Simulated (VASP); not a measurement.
# MgSe (R-3m) in VASP: single point with HSE06

Aim: the single point of MgSe with HSE06.

Everything below comes from runs of VASP 6.6.1. Logs are shortened: lines on timing, memory, paths and dates and some standing lists are left out, and cuts for length are marked.

## 1. The cell of the first run

It takes space group R-3m (No. 166, trigonal). Conventional cell: a = 3.870 Å, b = 3.870 Å, c = 9.277 Å, α = 90.00°, β = 90.00°, γ = 120.00°. Mg (site symmetry -3m) has 6 Se at 2.72 Å within 3.6 Å. Within 3.6 Å of Se (site symmetry -3m) lie 6 Mg at 2.72 Å.

## 2. Single point, HSE06 (strain along [111] -2.1%)

Input file POSCAR:

```
MgSe
1.0
   -0.0388550251      2.6974143510      2.6974143510
    2.6974143510     -0.0388550251      2.6974143510
    2.6974143510      2.6974143510     -0.0388550251
Mg Se
1 1
Direct
    0.0000000000      0.0000000000      0.0000000000
    0.5000000000      0.5000000000      0.5000000000
```

Input file INCAR.step1:

```
SYSTEM = MgSe
PREC = Accurate ; ENCUT = 520
EDIFF = 1E-5 ; ISMEAR = 0
SIGMA = 0.01 ; LREAL = .False.
LASPH = .True. ; NELM = 120
ALGO = Normal ; ISIF = 2
LWAVE = .True. ; NBANDS = 11
GGA = PE ; GGA_COMPAT = .False.
```

Input file INCAR.step2:

```
SYSTEM = MgSe
PREC = Accurate ; ENCUT = 520
EDIFF = 1E-6 ; ISMEAR = 0
SIGMA = 0.01 ; LREAL = .False.
LASPH = .True. ; NELM = 120
ALGO = Normal ; ISIF = 2
LWAVE = .False. ; LCHARG = .True.
GGA = PE ; LHFCALC = .True.
HFSCREEN = 0.2079 ; PRECFOCK = Normal
LELF = .True. ; LVHAR = .True.
NBANDS = 11 ; ISTART = 1
GGA_COMPAT = .False.
```

Input file KPOINTS:

```
Automatic mesh
0
Gamma
  6 6 6
  0 0 0
```

Potentials or basis: VASP PAW PBE potentials, release 64 (Mg, Se).

Started as:

```sh
$ cat potpaw_PBE.64/Mg/POTCAR potpaw_PBE.64/Se/POTCAR > POTCAR
$ cp INCAR.step1 INCAR
$ mpirun -np 1 vasp_std > vasp.out
$ cp INCAR.step2 INCAR
$ mpirun -np 1 vasp_std > vasp.out
```

OUTCAR:

```text
SYSTEM = MgSe
   PREC = Accurate
   ENCUT = 520
   EDIFF = 1E-6
   ISMEAR = 0
   LREAL = .False.
   LASPH = .True.
   NELM = 120
   ISIF = 2
   GGA = PE
   LHFCALC = .True.
   HFSCREEN = 0.2079
   PRECFOCK = Normal
   ISTART = 1

 ion  position               nearest neighbor table
   1  0.000  0.000  0.000-   2 2.72   2 2.72   2 2.72   2 2.72   2 2.72   2 2.72
   2  0.500  0.500  0.500-   1 2.72   1 2.72   1 2.72   1 2.72   1 2.72   1 2.72

  LATTYP: Found a trigonal (rhomboedric) cell.
 ALAT       =     3.8149178333
 COS(alpha) =     0.4855450824

  Lattice vectors:

 A1 = (  -0.0388550251,   2.6974143510,   2.6974143510)
 A2 = (   2.6974143510,  -0.0388550251,   2.6974143510)
 A3 = (   2.6974143510,   2.6974143510,  -0.0388550251)

Analysis of symmetry for initial positions (statically):
=====================================================================
 Subroutine PRICEL returns:
 Original cell was already a primitive cell.

 Routine SETGRP: Setting up the symmetry group for a
 trigonal (rhombohedral) supercell.

 Subroutine GETGRP returns: Found 12 space group operations
 (whereof 12 operations were pure point group operations)
 out of a pool of 12 trial point group operations.

The static configuration has the point symmetry D_3d.

Analysis of symmetry for dynamics (positions and initial velocities):
=====================================================================
 Subroutine PRICEL returns:
 Original cell was already a primitive cell.

 Routine SETGRP: Setting up the symmetry group for a
 trigonal (rhombohedral) supercell.

 Subroutine GETGRP returns: Found 12 space group operations
 (whereof 12 operations were pure point group operations)
 out of a pool of 12 trial point group operations.

The dynamic configuration has the point symmetry D_3d.

 Subroutine INISYM returns: Found 12 space group operations
 (whereof 12 operations are pure point group operations),
 and found     1 'primitive' translations

----------------------------------------------------------------------------------------

                                     Primitive cell

  volume of cell :      40.1011

  direct lattice vectors                    reciprocal lattice vectors
    -0.038855025  2.697414351  2.697414351    -0.181404924  0.184056170  0.184056170
     2.697414351 -0.038855025  2.697414351     0.184056170 -0.181404924  0.184056170
     2.697414351  2.697414351 -0.038855025     0.184056170  0.184056170 -0.181404924

  length of vectors
     3.814917833  3.814917833  3.814917833     0.317271325  0.317271325  0.317271325

  position of ions in fractional coordinates (direct lattice)
     0.000000000  0.000000000  0.000000000
     0.500000000  0.500000000  0.500000000

  ion indices of the primitive-cell ions
   primitive index   ion index
                 1           1
                 2           2

----------------------------------------------------------------------------------------

 KPOINTS: Automatic mesh

Automatic generation of k-mesh.
 Grid dimensions read from file:
 generate k-points for:    6    6    6

 Generating k-lattice:

  Cartesian coordinates                     Fractional coordinates (reciprocal lattice)
    -0.030234154  0.030676028  0.030676028     0.166666667  0.000000000 -0.000000000
     0.030676028 -0.030234154  0.030676028     0.000000000  0.166666667 -0.000000000
     0.030676028  0.030676028 -0.030234154     0.000000000  0.000000000  0.166666667

  Length of vectors
     0.052878554  0.052878554  0.052878554

  Shift w.r.t. Gamma in fractional coordinates (k-lattice)
     0.000000000  0.000000000  0.000000000

 Subroutine IBZKPT returns following result:
 ===========================================

 Found     32 irreducible k-points:

 Following reciprocal coordinates:
            Coordinates               Weight
  0.000000  0.000000  0.000000      1.000000
  0.166667  0.000000  0.000000      6.000000
  0.333333  0.000000  0.000000      6.000000
  0.500000  0.000000 -0.000000      3.000000
  0.166667  0.166667  0.000000      6.000000
  0.333333  0.166667  0.000000     12.000000
[... 16 lines left out ...]
  0.500000  0.500000  0.166667      6.000000
 -0.333333  0.500000  0.166667     12.000000
 [... further k-points ...]
   k-points           NKPTS =     32   k-points in BZ     NKDIM =    216   number of bands    NBANDS=     11
   number of dos      NEDOS =    301   number of ions     NIONS =      2
   total plane-waves  NPLWV =  21952
   dimension x,y,z NGX =    28 NGY =   28 NGZ =   28
   dimension x,y,z NGXF=    56 NGYF=   56 NGZF=   56
   ions per type =               1   1
   NGX,Y,Z   is equivalent  to a cutoff of  12.20, 12.20, 12.20 a.u.
   NGXF,Y,Z  is equivalent  to a cutoff of  24.40, 24.40, 24.40 a.u.
 SYSTEM =  MgSe
   PREC   = accura    normal or accurate (medium, high low for compatibility)
   ISTART =      1    job   : 0-new  1-cont  2-samecut
   ICHARG =      0    charge: 1-file 2-atom 10-const
   ISPIN  =      1    spin polarized calculation?
   LNONCOLLINEAR =      F non collinear calculations
   LSORBIT =      F    spin-orbit coupling
   LASPH  =      T    aspherical Exc in radial PAW
   ENCUT  =  520.0 eV  38.22 Ry    6.18 a.u.   7.09  7.09  7.09*2*pi/ulx,y,z
   NELM   =    120;   NELMIN=  2; NELMDL=  0     # of ELM steps
   EDIFF  = 0.1E-05   stopping-criterion for ELM
   LREAL  =      F    real-space projection
   EDIFFG = 0.1E-04   stopping-criterion for IOM
   NSW    =      0    number of steps for IOM
   IBRION =     -1    ionic relax: 0-MD 1-quasi-New 2-CG
   NFREE  =      0    steps in history (QN), initial steepest desc. (CG)
   ISIF   =      2    stress and relaxation
   ISYM   =      3    0-nonsym 1-usesym 2-fastsym
   POTIM  = 0.5000    time-step for ionic-motion
   TEBEG  =    0.0;   TEEND  =   0.0 temperature during run
   PSTRESS=    0.0 pullay stress
   NELECT =       8.0000    total number of electrons
   NUPDOWN=      -1.0000    fix difference up-down
   EMIN   =  10.00;   EMAX   =-10.00  energy-range for DOS
   EFERMI =   0.00;   METHOD = LEGACY
   ISMEAR =     0;   SIGMA  =   0.01  broadening in eV -4-tet -1-fermi 0-gaus
   EFERMI_NEDOS =   21; number of points for ismear=-14 and -15
   IALGO  =     38    algorithm
   IMIX   =      1    mixing-type and parameters
     AMIX     =   0.40;   BMIX     =  1.00
     AMIX_MAG =   1.60;   BMIX_MAG =  1.00
  volume/ion in A,a.u.               =      20.05       135.31
  Fermi-wavevector in a.u.,A,eV,Ry     =   0.956576  1.807666 12.449841  0.915038
  Thomas-Fermi vector in A             =   2.085516
   LORBIT       =      0    0 simple, 1 ext, 2 COOP (PROOUT), +10 PAW based schemes
   GGA     = PE    functional components
   LHFCALC =     T    Hartree Fock is set to
   PRECFOCK=normal    Normal, Fast or Accurate (Low or Medium for compatibility)
   ENCUT4O =  -1.0   cutoff for four orbital integrals eV
   NKREDX  =     1    reduce k-point grid by
   NKREDY  =     1    reduce k-point grid by
   NKREDZ  =     1    reduce k-point grid by
   AEXX    =    0.2500 exact exchange contribution
   HFSCREEN=    0.2079 screening length (either q_TF or 0.3 A-1)
   HFSCREENC=   0.2079 screening length for correlation (either q_TF or 0.3 A-1)
   ENCUTFOCK=  -1.0 apply spherical cutoff to Coloumb kernel
   IVDW    =     0    specifies the selected vdW correction
   LEPSILON=     F    determine dielectric tensor
   LRPA    =     F    only Hartree local field effects (RPA)
 non-spin polarized calculation
 Gauss-broadening in eV      SIGMA  =   0.01
  energy-cutoff  :      520.00
  volume of cell :       40.10
 maximum number of plane-waves:      1093
  NGX = 24; NGY = 24; NGZ = 24

 number of electron       7.9999999 magnetization

 Free energy of the ion-electron system (eV)
  ---------------------------------------------------
  ext. energy  EPLUGINS =         0.00000000
  ---------------------------------------------------
  free energy    TOTEN  =        -8.76080053 eV

  energy without entropy =       -8.76080053  energy(sigma->0) =       -8.76080053

 E-fermi :   2.9602     XC(G=0):  -7.9251

 val. band max:        2.8562007730   @ k =   0.0000   0.0000   0.0000
 cond. band min:       5.3745356802   @ k =   0.5000   0.5000   0.0000
 fundamental gap:      2.5183349072
 Fermi energy:         2.9602283283

 k-point     1 :       0.0000    0.0000    0.0000
  band No.  band energies     occupation
      1     -11.5119      2.00000
      2       2.6447      2.00000
      3       2.6447      2.00000
      4       2.8562      2.00000
      5       6.3605      0.00000
      6      11.0235      0.00000
      7      11.0235      0.00000
      8      11.4090      0.00000
      9      13.8908      0.00000
     10      13.8908      0.00000
     11      14.7990      0.00000

 k-point     2 :       0.1667    0.0000    0.0000
  band No.  band energies     occupation
      1     -11.2527      2.00000
      2       0.7458      2.00000
      3       2.4743      2.00000
      4       2.6405      2.00000
      5       7.6656      0.00000
      6      10.8568      0.00000
      7      11.2983      0.00000
      8      11.5316      0.00000
      9      12.6911      0.00000
     10      12.9242      0.00000
     11      14.6016      0.00000

 k-point     3 :       0.3333    0.0000    0.0000
  band No.  band energies     occupation
      1     -10.6349      2.00000
      2      -1.7014      2.00000
      3       2.1794      2.00000
      4       2.3064      2.00000
      5       7.7239      0.00000
      6      10.2830      0.00000
      7      10.4566      0.00000
      8      12.6626      0.00000
      9      13.8868      0.00000
     10      14.5494      0.00000
     11      14.9902      0.00000

 k-point     4 :       0.5000    0.0000   -0.0000
  band No.  band energies     occupation
      1     -10.2490      2.00000
      2      -2.7553      2.00000
      3       2.0497      2.00000
      4       2.1595      2.00000
      5       7.5116      0.00000
      6       9.8069      0.00000
      7       9.9974      0.00000
      8      12.7546      0.00000
      9      15.4761      0.00000
     10      17.7263      0.00000
     11      18.1268      0.00000

 k-point     5 :       0.1667    0.1667    0.0000
  band No.  band energies     occupation
      1     -11.1637      2.00000
      2       0.9098      2.00000
      3       2.0036      2.00000
      4       2.1692      2.00000
      5       8.2694      0.00000
      6       9.6070      0.00000
      7      10.7753      0.00000
      8      12.3022      0.00000
      9      12.4949      0.00000
     10      14.3762      0.00000
     11      16.2589      0.00000
[... 211 lines left out ...]
 k-point    21 :      -0.3333    0.3333    0.1667
  band No.  band energies     occupation
      1      -9.9335      2.00000
      2      -1.7353      2.00000
      3      -0.3701      2.00000
      4       0.8964      2.00000
      5       8.2643      0.00000
      6       9.7478      0.00000
      7      12.0586      0.00000
      8      12.4106      0.00000
      9      15.1916      0.00000
     10      16.7024      0.00000
     11      19.3252      0.00000

 k-point    22 :      -0.1667    0.3333    0.1667
  band No.  band energies     occupation
      1     -10.2098      2.00000
      2      -1.4826      2.00000
      3       0.1848      2.00000
      4       1.3236      2.00000
      5       8.1582      0.00000
      6       9.9204      0.00000
      7      10.4633      0.00000
      8      13.2495      0.00000
      9      14.9402      0.00000
     10      17.2788      0.00000
     11      18.5381      0.00000

 k-point    23 :       0.5000    0.5000    0.1667
  band No.  band energies     occupation
      1      -9.9479      2.00000
      2      -1.7027      2.00000
      3       0.1124      2.00000
      4       0.9145      2.00000
      5       6.3189      0.00000
      6       8.8749      0.00000
      7      13.2687      0.00000
      8      13.4150      0.00000
      9      16.2527      0.00000
     10      18.8678      0.00000
     11      19.2432      0.00000

 k-point    24 :      -0.3333    0.5000    0.1667
  band No.  band energies     occupation
      1      -9.8257      2.00000
      2      -1.5162      2.00000
      3      -0.2407      2.00000
      4       0.1476      2.00000
      5       7.2353      0.00000
      6       9.4634      0.00000
      7      12.1266      0.00000
      8      13.4549      0.00000
      9      16.8150      0.00000
     10      18.1183      0.00000
     11      18.8231      0.00000

 [... further k-points ...]
[... 5 lines left out ...]
  --------------------------------------------------------------------------------------
  -------------------------------------------------------------------------------------
  Total        0.2261120      0.2261120      0.2261120      0.1668399      0.1668399      0.1668399
  in kB        9.0339584      9.0339584      9.0339584      6.6658321      6.6658321      6.6658321
  external PRESSURE =       9.0339584 kB  Pullay stress =       0.0000000 kB

 VOLUME and BASIS-vectors are now :
 -----------------------------------------------------------------------------
  energy-cutoff  :      520.00
  volume of cell :       40.10
      direct lattice vectors                 reciprocal lattice vectors
    -0.038855025  2.697414351  2.697414351    -0.181404924  0.184056170  0.184056170
     2.697414351 -0.038855025  2.697414351     0.184056170 -0.181404924  0.184056170
     2.697414351  2.697414351 -0.038855025     0.184056170  0.184056170 -0.181404924

 POSITION                                       TOTAL-FORCE (eV/Angst)
 -----------------------------------------------------------------------------------
      0.00000      0.00000      0.00000         0.000000     -0.000000      0.000000
      2.67799      2.67799      2.67799        -0.000000      0.000000     -0.000000
 -----------------------------------------------------------------------------------
    total drift:                               -0.000000     -0.000000     -0.000000

  FREE ENERGIE OF THE ION-ELECTRON SYSTEM (eV)
  ---------------------------------------------------
  free  energy   TOTEN  =        -8.7608005347 eV

  energy  without entropy=       -8.7608005347  energy(sigma->0) =       -8.76080053
```

It took 32 min on 1 thread of AMD EPYC 7R43 (Zen 3), shared host; peak memory 0.26 GiB.

Results:

- Free energy: -8.7608 eV
- Pressure: 0.9 GPa
- Band gap on the k mesh: 2.52 eV (least direct gap 3.50 eV)

Stress tensor (GPa, compression positive):
```
0.90 0.67 0.67
0.67 0.90 0.67
0.67 0.67 0.90
```

Caveat: the cell differs from its parent crystal (strain along [111] -2.1%); the PAW data sets were made with another functional, which shifts forces and pressure a little.
